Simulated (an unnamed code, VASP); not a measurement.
## BN in VASP and in the unnamed code

File POSCAR:

```
BN
1.0
    0.0000000000      1.9866622763      1.9866622763
    1.9866622763      0.0000000000      1.9866622763
    1.9866622763      1.9866622763      0.0000000000
B N
1 1
Direct
    0.0000000000      0.0000000000      0.0000000000
    0.2500000000      0.2500000000      0.2500000000
```

Contents of INCAR.step1:

```
PREC = Accurate
ENCUT = 520
EDIFF = 1E-5
ISMEAR = 0
SIGMA = 0.05
LREAL = F
LASPH = T
NELM = 60
ALGO = Normal
ISIF = 2
LWAVE = T
LCHARG = F
NBANDS = 11
GGA = PE
```

Contents of INCAR.step2:

```
PREC = Accurate
ENCUT = 520
EDIFF = 1E-6
ISMEAR = 0
SIGMA = 0.05
LREAL = F
LASPH = T
NELM = 60
ALGO = Normal
ISIF = 2
LWAVE = F
LCHARG = F
GGA = PE
LHFCALC = T
HFSCREEN = 0.2079
PRECFOCK = Normal
NBANDS = 11
ISTART = 1
```

The input KPOINTS:

```
Automatic mesh
0
Gamma
  8 8 8
```

Input for the unnamed code:

```yaml
crystal:
  lattice:
    - [0.0, 1.9866622763, 1.9866622763]
    - [1.9866622763, 0.0, 1.9866622763]
    - [1.9866622763, 1.9866622763, 0.0]
  atoms:
    - { symbol: B, position: [0.0, 0.0, 0.0] }
    - { symbol: "N", position: [0.25, 0.25, 0.25] }
basis:
  ecutwfc: 420
kpoints:
  mp_grid: { grid: [8, 8, 8] }
hamiltonian:
  xc: hse06
scf:
  occupations: { method: gaussian, width: 0.05 }
output:
  forces: true
  stress: true
  eigenvalues: true
```

Alike in both runs: task single point; functional HSE06; k mesh 8 × 8 × 8; occupations gaussian, width 0.05 eV; no spin polarisation.

|  | VASP | unnamed code |
| --- | --- | --- |
| version | VASP 6.6.1 | unnamed code |
| potentials or method | VASP PAW PBE potentials, release 64 (B, N) | scalar-relativistic, plane waves, PAW |
| plane-wave cutoff (eV) | 520 | 420 |
| valence electrons in the cell | 8 | 8 |

|  | VASP | unnamed code | unnamed code less VASP |
| --- | --- | --- | --- |
| gap on the k mesh at the Fermi level (eV) | 5.34 | 5.34 | +0.008 |
| least direct gap on the mesh (eV) | 7.61 | 7.61 | -0.009 |

The unnamed code's warnings: stress exchange threshold loose, stress scf threshold loose.

How long it took:

- unnamed code: 2.9 s of wall time on 4 threads of an AMD EPYC 9R45 (Zen 5), started by `dft run input.yaml --threads 4 --pin off --max-ram 12288MiB --backend cpu --events-out ev --progress --plain --runs-dir out`.

Each run was timed once on a shared host, so it is rough. A run may also have computed things that aren't shown. The unnamed code was a development build.
